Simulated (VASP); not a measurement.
A run of VASP 6.6.1:

File INCAR:

```
ALGO     = Normal         # electronic algorithm
EDIFF    = 1E-7           # SCF threshold, eV
ENCUT    = 520            # plane-wave cutoff, eV
GGA      = PE             # functional
ISIF     = 2              # what is computed and relaxed
ISMEAR   = -1             # smearing method
LASPH    = True           # aspherical terms in the spheres
LCHARG   = False          # write CHGCAR
LREAL    = False          # projectors in reciprocal space
LWAVE    = False          # write WAVECAR
NBANDS   = 28             # bands
NELM     = 100            # most SCF steps
PREC     = Accurate       # precision mode
SIGMA    = 0.05           # smearing width, eV
```

KPOINTS

```
k-points
0
Gamma
  4 4 4
```

The input POSCAR:

```
Ba3SbP
1.0
    6.0745246223      0.0000000000      0.0000000000
    0.0000000000      6.0745246223      0.0000000000
    0.0000000000      0.0000000000      6.0745246223
Ba Sb P
3 1 1
Direct
    0.0000000000      0.5000000000      0.5000000000
    0.5000000000      0.0000000000      0.5000000000
    0.5000000000      0.5000000000      0.0000000000
    0.0000000000      0.0000000000      0.0000000000
    0.5000000000      0.5000000000      0.5000000000
```

Potentials or basis: VASP PAW PBE potentials, release 64 (Ba_sv, Sb, P).

The run is started by

```bash
$ cat potpaw_PBE.64/Ba_sv/POTCAR potpaw_PBE.64/Sb/POTCAR potpaw_PBE.64/P/POTCAR > POTCAR
$ mpirun -np 1 vasp_std > vasp.out
```

Hardware: 1 thread of Intel(R) Xeon(R) Platinum 8488C (Sapphire Rapids), on a shared host.

Q: Estimate the wall time of this run.

A: Wall time 64 s on 1 thread of Intel(R) Xeon(R) Platinum 8488C (Sapphire Rapids), on a shared host, peak memory 0.35 GiB. Counts: scf iterations 17, k points 10.
